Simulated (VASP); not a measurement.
Here is a VASP 6.6.1 calculation.

INCAR

```
SYSTEM = BP
PREC = Accurate
ENCUT = 500
EDIFF = 1E-6
ISMEAR = 0
SIGMA = 0.01
LREAL = .False.
LASPH = .True.
NELM = 120
ALGO = Normal
ISIF = 2
LWAVE = .False.
LCHARG = .True.
GGA = CA
LELF = .True.
LVHAR = .True.
NBANDS = 11
GGA_COMPAT = .False.
```

File KPOINTS:

```
Automatic mesh
0
Gamma
  12 12 12
  0 0 0
```

Contents of POSCAR:

```
BP
1.0
    0.0000000000      2.2452369710      2.2452369710
    2.2452369710      0.0000000000      2.2452369710
    2.2452369710      2.2452369710      0.0000000000
B P
1 1
Direct
    0.0000000000      0.0000000000      0.0000000000
    0.2500000000      0.2500000000      0.2500000000
```

Potentials or basis: VASP PAW LDA potentials, release 64 (B, P).

The run is started by

```console
$ cat potpaw_LDA.64/B/POTCAR potpaw_LDA.64/P/POTCAR > POTCAR
$ mpirun -np 1 vasp_std > vasp.out
```

Question: Predict the band gap on the k mesh.

Answer: 1.14 eV (least direct gap 3.43 eV).

Question: Predict the pressure.

Answer: -0.1 GPa.

A k mesh can miss the band edges.

Run time: the LDA single point behind this (2 atoms in its input) took 13 s on one MPI rank of AMD EPYC (Zen 3). The host was shared with other jobs, which can slow a run.
